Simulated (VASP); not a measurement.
# InSb (F-43m) in VASP: settings compared

InSb is run at these levels: PBE, PBE+U; tasks: single point.

All numbers are computed with VASP 6.6.1; they aren't measurements. Logs are shortened: lines on timing, memory, paths and dates and some standing lists are left out, and cuts for length are marked.

## (1) The cell of the first run

The structure is cubic, space group F-43m (No. 216). Conventional cell: a = 6.633 Å, b = 6.633 Å, c = 6.633 Å, α = 90.00°, β = 90.00°, γ = 90.00°. Within 3.8 Å of In (site symmetry -43m) lie 4 Sb at 2.87 Å. Within 3.8 Å of Sb (site symmetry -43m) lie 4 In at 2.87 Å.

## (2) Single point, PBE

The input, INCAR:

```
SYSTEM = InSb
  PREC = Accurate
  ENCUT = 500
  EDIFF = 1E-6
  ISMEAR = -5
  SIGMA = 0.1
  LREAL = .False.
  LASPH = .True.
  NELM = 120
  ALGO = Normal
  ISIF = 2
  LWAVE = .False.
  LCHARG = .False.
  GGA = PE
  NBANDS = 16
  GGA_COMPAT = .False.
```

The input, KPOINTS:

```
Automatic mesh
0
Gamma
  4 4 4
  0 0 0
```

The input, POSCAR:

```
InSb
1.0
    0.0000000000      3.3166107078      3.3166107078
    3.3166107078      0.0000000000      3.3166107078
    3.3166107078      3.3166107078      0.0000000000
In Sb
1 1
Direct
    0.0000000000      0.0000000000      0.0000000000
    0.2500000000      0.2500000000      0.2500000000
```

Potentials or basis: VASP PAW PBE potentials, release 64 (In_d, Sb).

The run is started by

```sh
> cat potpaw_PBE.64/In_d/POTCAR potpaw_PBE.64/Sb/POTCAR > POTCAR
> mpirun -np 1 vasp_std > vasp.out
```

OUTCAR:

```text
SYSTEM = InSb
   PREC = Accurate
   ENCUT = 500
   EDIFF = 1E-6
   ISMEAR = -5
   LREAL = .False.
   LASPH = .True.
   NELM = 120
   ISIF = 2
   GGA = PE

 ion  position               nearest neighbor table
   1  0.000  0.000  0.000-   2 2.87   2 2.87   2 2.87   2 2.87
   2  0.250  0.250  0.250-   1 2.87   1 2.87   1 2.87   1 2.87

  LATTYP: Found a face centered cubic cell.
 ALAT       =     6.6332214156

  Lattice vectors:

 A1 = (   0.0000000000,   3.3166107078,   3.3166107078)
 A2 = (   3.3166107078,   0.0000000000,   3.3166107078)
 A3 = (   3.3166107078,   3.3166107078,   0.0000000000)

Analysis of symmetry for initial positions (statically):
=====================================================================
 Subroutine PRICEL returns:
 Original cell was already a primitive cell.

 Routine SETGRP: Setting up the symmetry group for a
 face centered cubic supercell.

 Subroutine GETGRP returns: Found 24 space group operations
 (whereof 24 operations were pure point group operations)
 out of a pool of 48 trial point group operations.

The static configuration has the point symmetry T_d .

Analysis of symmetry for dynamics (positions and initial velocities):
=====================================================================
 Subroutine PRICEL returns:
 Original cell was already a primitive cell.

 Routine SETGRP: Setting up the symmetry group for a
 face centered cubic supercell.

 Subroutine GETGRP returns: Found 24 space group operations
 (whereof 24 operations were pure point group operations)
 out of a pool of 48 trial point group operations.

The dynamic configuration has the point symmetry T_d .

 Subroutine INISYM returns: Found 24 space group operations
 (whereof 24 operations are pure point group operations),
 and found     1 'primitive' translations

----------------------------------------------------------------------------------------

                                     Primitive cell

  volume of cell :      72.9648

  direct lattice vectors                    reciprocal lattice vectors
     0.000000000  3.316610708  3.316610708    -0.150756312  0.150756312  0.150756312
     3.316610708  0.000000000  3.316610708     0.150756312 -0.150756312  0.150756312
     3.316610708  3.316610708  0.000000000     0.150756312  0.150756312 -0.150756312

  length of vectors
     4.690395844  4.690395844  4.690395844     0.261117593  0.261117593  0.261117593

  position of ions in fractional coordinates (direct lattice)
     0.000000000  0.000000000  0.000000000
     0.250000000  0.250000000  0.250000000

  ion indices of the primitive-cell ions
   primitive index   ion index
                 1           1
                 2           2

----------------------------------------------------------------------------------------

 KPOINTS: Automatic mesh

Automatic generation of k-mesh.
 Grid dimensions read from file:
 generate k-points for:    4    4    4

 Generating k-lattice:

  Cartesian coordinates                     Fractional coordinates (reciprocal lattice)
    -0.037689078  0.037689078  0.037689078     0.250000000  0.000000000  0.000000000
     0.037689078 -0.037689078  0.037689078     0.000000000  0.250000000  0.000000000
     0.037689078  0.037689078 -0.037689078     0.000000000  0.000000000  0.250000000

  Length of vectors
     0.065279398  0.065279398  0.065279398

  Shift w.r.t. Gamma in fractional coordinates (k-lattice)
     0.000000000  0.000000000  0.000000000

 TETIRR: Found      9 inequivalent tetrahedra from      384

 Subroutine IBZKPT returns following result:
 ===========================================

 Found      8 irreducible k-points:

 Following reciprocal coordinates:
            Coordinates               Weight
  0.000000  0.000000  0.000000      1.000000
  0.250000  0.000000  0.000000      8.000000
  0.500000  0.000000  0.000000      4.000000
  0.250000  0.250000  0.000000      6.000000
  0.500000  0.250000  0.000000     24.000000
 -0.250000  0.250000  0.000000     12.000000
  0.500000  0.500000  0.000000      3.000000
 -0.250000  0.500000  0.250000      6.000000
   k-points           NKPTS =      8   k-points in BZ     NKDIM =      8   number of bands    NBANDS=     16
   number of dos      NEDOS =    301   number of ions     NIONS =      2
   total plane-waves  NPLWV =  46656
   dimension x,y,z NGX =    36 NGY =   36 NGZ =   36
   dimension x,y,z NGXF=    72 NGYF=   72 NGZF=   72
   ions per type =               1   1
   NGX,Y,Z   is equivalent  to a cutoff of  12.76, 12.76, 12.76 a.u.
   NGXF,Y,Z  is equivalent  to a cutoff of  25.52, 25.52, 25.52 a.u.
 SYSTEM =  InSb
   PREC   = accura    normal or accurate (medium, high low for compatibility)
   ISTART =      0    job   : 0-new  1-cont  2-samecut
   ICHARG =      2    charge: 1-file 2-atom 10-const
   ISPIN  =      1    spin polarized calculation?
   LNONCOLLINEAR =      F non collinear calculations
   LSORBIT =      F    spin-orbit coupling
   LASPH  =      T    aspherical Exc in radial PAW
   ENCUT  =  500.0 eV  36.75 Ry    6.06 a.u.   8.55  8.55  8.55*2*pi/ulx,y,z
   NELM   =    120;   NELMIN=  2; NELMDL= -5     # of ELM steps
   EDIFF  = 0.1E-05   stopping-criterion for ELM
   LREAL  =      F    real-space projection
   EDIFFG = 0.1E-04   stopping-criterion for IOM
   NSW    =      0    number of steps for IOM
   IBRION =     -1    ionic relax: 0-MD 1-quasi-New 2-CG
   NFREE  =      0    steps in history (QN), initial steepest desc. (CG)
   ISIF   =      2    stress and relaxation
   ISYM   =      2    0-nonsym 1-usesym 2-fastsym
   POTIM  = 0.5000    time-step for ionic-motion
   TEBEG  =    0.0;   TEEND  =   0.0 temperature during run
   PSTRESS=    0.0 pullay stress
   NELECT =      18.0000    total number of electrons
   NUPDOWN=      -1.0000    fix difference up-down
   EMIN   =  10.00;   EMAX   =-10.00  energy-range for DOS
   EFERMI =   0.00;   METHOD = LEGACY
   ISMEAR =    -5;   SIGMA  =   0.10  broadening in eV -4-tet -1-fermi 0-gaus
   EFERMI_NEDOS =   21; number of points for ismear=-14 and -15
   IALGO  =     38    algorithm
   IMIX   =      4    mixing-type and parameters
     AMIX     =   0.40;   BMIX     =  1.00
     AMIX_MAG =   1.60;   BMIX_MAG =  1.00
  volume/ion in A,a.u.               =      36.48       246.20
  Fermi-wavevector in a.u.,A,eV,Ry     =   1.026742  1.940260 14.343240  1.054198
  Thomas-Fermi vector in A             =   2.160650
   LORBIT       =      0    0 simple, 1 ext, 2 COOP (PROOUT), +10 PAW based schemes
   GGA     = PE    functional components
   LHFCALC =     F    Hartree Fock is set to
   AEXX    =    0.0000 exact exchange contribution
   IVDW    =     0    specifies the selected vdW correction
   LEPSILON=     F    determine dielectric tensor
   LRPA    =     F    only Hartree local field effects (RPA)
 non-spin polarized calculation
 Fermi weights with tetrahedron method with Bloechl corrections
  energy-cutoff  :      500.00
  volume of cell :       72.96
 maximum number of plane-waves:      1880
 NGX is ok and might be reduce to    36

 number of electron      18.0000008 magnetization

 Free energy of the ion-electron system (eV)
  ---------------------------------------------------
  ext. energy  EPLUGINS =         0.00000000
  ---------------------------------------------------
  free energy    TOTEN  =        -6.81620378 eV

  energy without entropy =       -6.81620378  energy(sigma->0) =       -6.81620378

 E-fermi :   4.4260     XC(G=0):  -8.3612

 val. band max:        4.4251313748   @ k =   0.0000   0.0000   0.0000
 cond. band min:       4.4251315112   @ k =   0.0000   0.0000   0.0000
 fundamental gap:      0.0000001364
 Fermi energy:         4.4259635689

 k-point     1 :       0.0000    0.0000    0.0000
  band No.  band energies     occupation
      1     -10.0740      2.00000
      2     -10.0740      2.00000
      3     -10.0740      2.00000
      4     -10.0083      2.00000
      5     -10.0083      2.00000
      6      -5.8646      2.00000
[... 8 lines left out ...]
     15      12.5439      0.00000
     16      12.5439      0.00000

 k-point     2 :       0.2500    0.0000    0.0000
  band No.  band energies     occupation
      1     -10.0913      2.00000
      2     -10.0661      2.00000
      3     -10.0661      2.00000
      4     -10.0083      2.00000
      5     -10.0083      2.00000
      6      -5.3822      2.00000
[... 8 lines left out ...]
     15      11.6408      0.00000
     16      11.6408      0.00000

 k-point     3 :       0.5000    0.0000    0.0000
  band No.  band energies     occupation
      1     -10.1083      2.00000
      2     -10.0597      2.00000
      3     -10.0597      2.00000
      4     -10.0068      2.00000
      5     -10.0068      2.00000
      6      -4.6648      2.00000
[... 8 lines left out ...]
     15      13.4059      0.00000
     16      13.4059      0.00000

 k-point     4 :       0.2500    0.2500    0.0000
  band No.  band energies     occupation
      1     -10.1053      2.00000
      2     -10.0575      2.00000
      3     -10.0575      2.00000
      4     -10.0147      2.00000
      5     -10.0047      2.00000
      6      -5.2117      2.00000
[... 8 lines left out ...]
     15      12.9908      0.00000
     16      13.1598      0.00000

 k-point     5 :       0.5000    0.2500    0.0000
  band No.  band energies     occupation
      1     -10.1191      2.00000
      2     -10.0521      2.00000
      3     -10.0495      2.00000
      4     -10.0147      2.00000
      5     -10.0046      2.00000
      6      -4.4463      2.00000
[... 8 lines left out ...]
     15      13.6288      0.00000
     16      13.9154      0.00000

 k-point     6 :      -0.2500    0.2500    0.0000
  band No.  band energies     occupation
      1     -10.1090      2.00000
      2     -10.0568      2.00000
      3     -10.0567      2.00000
      4     -10.0096      2.00000
      5     -10.0083      2.00000
      6      -4.7278      2.00000
[... 8 lines left out ...]
     15      12.3946      0.00000
     16      14.0318      0.00000

 k-point     7 :       0.5000    0.5000    0.0000
  band No.  band energies     occupation
      1     -10.1341      2.00000
      2     -10.0406      2.00000
      3     -10.0406      2.00000
      4     -10.0223      2.00000
      5     -10.0011      2.00000
      6      -4.1341      2.00000
[... 8 lines left out ...]
     15      14.4607      0.00000
     16      14.4673      0.00000

 k-point     8 :      -0.2500    0.5000    0.2500
  band No.  band energies     occupation
      1     -10.1237      2.00000
      2     -10.0523      2.00000
      3     -10.0423      2.00000
      4     -10.0151      2.00000
      5     -10.0061      2.00000
      6      -4.1070      2.00000
[... 8 lines left out ...]
     15      13.8528      0.00000
     16      14.6089      0.00000

------------------------ aborting loop because EDIFF is reached ----------------------------------------

  FORCE on cell =-STRESS in cart. coord.  units (eV):
  Direction    XX          YY          ZZ          XY          YZ          ZX
  --------------------------------------------------------------------------------------
  -------------------------------------------------------------------------------------
  Total        0.2016170      0.2016170      0.2016170      0.0000000      0.0000000      0.0000000
  in kB        4.4271510      4.4271510      4.4271510      0.0000000      0.0000000      0.0000000
  external PRESSURE =       4.4271510 kB  Pullay stress =       0.0000000 kB

 VOLUME and BASIS-vectors are now :
 -----------------------------------------------------------------------------
  energy-cutoff  :      500.00
  volume of cell :       72.96
      direct lattice vectors                 reciprocal lattice vectors
     0.000000000  3.316610708  3.316610708    -0.150756312  0.150756312  0.150756312
     3.316610708  0.000000000  3.316610708     0.150756312 -0.150756312  0.150756312
     3.316610708  3.316610708  0.000000000     0.150756312  0.150756312 -0.150756312

 POSITION                                       TOTAL-FORCE (eV/Angst)
 -----------------------------------------------------------------------------------
      0.00000      0.00000      0.00000         0.000000     -0.000000      0.000000
      1.65831      1.65831      1.65831        -0.000000      0.000000     -0.000000
 -----------------------------------------------------------------------------------
    total drift:                               -0.000000     -0.000000     -0.000000

  FREE ENERGIE OF THE ION-ELECTRON SYSTEM (eV)
  ---------------------------------------------------
  free  energy   TOTEN  =        -6.8162037787 eV

  energy  without entropy=       -6.8162037787  energy(sigma->0) =       -6.81620378
```

Wall time 22 s (1 thread of Intel Xeon 8259CL, shared host); peak memory 0.2 GiB.

What came out:

* Free energy: -6.8162 eV
* Pressure: 0.4 GPa
* Band gap on the k mesh: zero (filled and empty bands touch)

Caveat: the k points lie up to 0.41 Å⁻¹ apart; semilocal functionals underestimate gaps, and a narrow one can read as zero; spin-orbit coupling is left out, which moves the levels of the heavy elements; tetrahedron occupations give inexact forces and stress in metals.

## (3) Single point, PBE

The input, INCAR:

```
SYSTEM = InSb
  PREC = Accurate
  ENCUT = 500
  EDIFF = 1E-6
  ISMEAR = 1
  SIGMA = 0.04
  LREAL = .FALSE.
  LASPH = .TRUE.
  NELM = 120
  ALGO = Normal
  ISIF = 2
  LWAVE = .FALSE.
  LCHARG = .TRUE.
  GGA = PE
  LELF = .TRUE.
  LVHAR = .TRUE.
  NBANDS = 16
  GGA_COMPAT = .FALSE.
```

The input, KPOINTS:

```
Automatic mesh
0
G
  4 4 4
  0 0 0
```

POSCAR is that of step 2.

Potentials or basis: VASP PAW PBE potentials, release 64 (In_d, Sb).

The run is started by

```sh
> cat potpaw_PBE.64/In_d/POTCAR potpaw_PBE.64/Sb/POTCAR > POTCAR
> mpirun -np 1 vasp_std > vasp.out
```

It took 25 s on 1 thread of Intel Xeon 8259CL, shared host; peak memory 0.2 GiB.

It converged, with:

```yaml
Free_energy: -6.8167 eV
Pressure: 0.4 GPa
Band_gap_on_the_k_mesh: zero (filled and empty bands touch)
```

Levels at points of the mesh, in eV from the Fermi level:
```csv
k point,band 6,band 7,band 8,band 9,band 10,band 11,band 12,band 13
"(0.00, 0.00, 0.00)",-10.30,-0.60,-0.01,-0.01,-0.01,2.93,2.93,2.93
"(0.50, 0.00, 0.00)",-9.10,-5.33,-0.92,-0.92,0.40,3.77,3.77,6.11
"(0.50, 0.50, 0.00)",-8.57,-5.65,-2.06,-2.06,1.34,1.44,7.71,7.71
```

Caveat: the k points lie up to 0.41 Å⁻¹ apart; semilocal functionals underestimate gaps, and a narrow one can read as zero; spin-orbit coupling is left out, which moves the levels of the heavy elements.

## (4) Single point, PBE+U

The input, INCAR:

```
  PREC = Accurate
  ENCUT = 500
  EDIFF = 1E-6
  ISMEAR = 0
  SIGMA = 0.1
  LREAL = F
  LASPH = T
  NELM = 200
  ALGO = Normal
  ISIF = 2
  LWAVE = F
  LCHARG = F
  LDAU = T
  LDAUTYPE = 2
  LDAUL = 2 -1
  LDAUU = 4.7 0
  LDAUJ = 0 0
  LDAUPRINT = 1
  GGA = PE
  NBANDS = 16
  GGA_COMPAT = F
```

The input, KPOINTS:

```
regular mesh
0
Gamma
  4 4 4
```

POSCAR is that of step 3.

The run is started by

```sh
> cat potpaw_PBE.64/In_d/POTCAR potpaw_PBE.64/Sb/POTCAR > POTCAR
> mpirun -np 1 vasp_std > vasp.out
```

Wall time 19 s (1 thread of Intel Xeon 8259CL, shared host); peak memory 0.2 GiB.

Results (log left out):

| Item | Value |
| --- | --- |
| Free energy | -6.6131 eV |
| Pressure | -0.1 GPa |
| Band gap on the k mesh | zero (filled and empty bands touch) |

Levels at points of the mesh, in eV from the Fermi level:
```
           k point  band 6  band 7  band 8  band 9  band 10  band 11  band 12  band 13
(0.00, 0.00, 0.00)  -10.21   -0.51   -0.03   -0.03    -0.03     3.01     3.01     3.01
(0.50, 0.00, 0.00)   -9.06   -5.24   -0.88   -0.88     0.46     3.76     3.76     6.11
(0.50, 0.50, 0.00)   -8.54   -5.56   -1.98   -1.98     1.34     1.44     7.75     7.75
```

Eigenvalues of the final occupation matrices:
```tsv
site	spin	trace	eigenvalues
site 1 d	1	4.98	0.99 0.99 1.00 1.00 1.00
site 1 d	2	4.98	0.99 0.99 1.00 1.00 1.00
```

Caveat: the k points lie up to 0.41 Å⁻¹ apart; semilocal functionals underestimate gaps, and a narrow one can read as zero; spin-orbit coupling is left out, which moves the levels of the heavy elements; U without spin polarisation on a metal has little footing; the U is typed as a test and isn't derived for this compound.

## (5) Single point, PBE, collinear spin, zero start

The input, INCAR:

```
PREC = Accurate
ENCUT = 500
EDIFF = 1E-6
ISMEAR = -4
SIGMA = 0.1
LREAL = F
LASPH = T
NELM = 200
ALGO = Normal
ISIF = 2
LWAVE = F
LCHARG = T
ISPIN = 2
MAGMOM = 0 0
LORBIT = 11
GGA = PE
LELF = T
LVHAR = T
NBANDS = 20
GGA_COMPAT = F
```

The input, KPOINTS:

```
Automatic mesh
0
Gamma
  4 4 4
```

POSCAR is that of step 4.

The run is started by

```sh
> cat potpaw_PBE.64/In_d/POTCAR potpaw_PBE.64/Sb/POTCAR > POTCAR
> mpirun -np 1 vasp_std > vasp.out
```

Wall time 70 s (1 thread of Intel Xeon 8259CL, shared host); peak memory 0.24 GiB.

It converged, with:

```
Free energy                                           : -6.8162 eV
Pressure                                              : 0.4 GPa
Band gap on the k mesh                                : zero (filled and empty bands touch)
Net moment                                            : 0.00 μB per cell
Valence electrons inside the program's atomic spheres : In 11.39; Sb 2.46
```

Levels at points of the mesh, in eV from the Fermi level:
Spin up:
```csv
k point,band 6,band 7,band 8,band 9,band 10,band 11,band 12,band 13
"(0.00, 0.00, 0.00)",-10.29,-0.59,0.00,0.00,0.00,2.94,2.94,2.94
"(0.50, 0.00, 0.00)",-9.09,-5.32,-0.91,-0.91,0.41,3.78,3.78,6.11
"(0.50, 0.50, 0.00)",-8.56,-5.64,-2.05,-2.05,1.35,1.45,7.72,7.72
```
Spin down:
| k point | band 6 | band 7 | band 8 | band 9 | band 10 | band 11 | band 12 | band 13 |
| --- | --- | --- | --- | --- | --- | --- | --- | --- |
| (0.00, 0.00, 0.00) | -10.29 | -0.59 | 0.00 | 0.00 | 0.00 | 2.94 | 2.94 | 2.94 |
| (0.50, 0.00, 0.00) | -9.09 | -5.32 | -0.91 | -0.91 | 0.41 | 3.78 | 3.78 | 6.11 |
| (0.50, 0.50, 0.00) | -8.56 | -5.64 | -2.05 | -2.05 | 1.35 | 1.45 | 7.72 | 7.72 |

Caveat: the k points lie up to 0.41 Å⁻¹ apart; semilocal functionals underestimate gaps, and a narrow one can read as zero; spin-orbit coupling is left out, which moves the levels of the heavy elements; tetrahedron occupations give inexact forces and stress in metals.

## (6) Summary

| level | spin | U | smearing | gap on the mesh (eV) | pressure (GPa) |
| --- | --- | --- | --- | --- | --- |
| PBE | off | - | tetrahedron | none | 0.4 |
| PBE | off | - | methfessel-paxton 0.04 eV | none | 0.4 |
| PBE+U | off | In d U = 4.7 eV | gaussian 0.1 eV | none | -0.1 |
| PBE | collinear, zero start | - | tetrahedron | none | 0.4 |

Alike in all rows: task single point; potentials or basis VASP PAW PBE potentials, release 64 (In_d, Sb); cell as given; k mesh 4 × 4 × 4; cutoff (eV) 500.

Caveats: all runs use coarse meshes; semilocal functionals underestimate gaps, and a narrow one can read as zero; spin-orbit coupling is left out, which moves the levels of the heavy elements; tetrahedron occupations give inexact forces and stress in metals (at least some runs); U without spin polarisation on a metal has little footing (at least some runs); the U is typed as a test and isn't derived for this compound (at least some runs).

Absolute energies hang on the potentials; compare differences alone.

The gap in the log of VASP goes by the Fermi energy; the results here count the filled bands.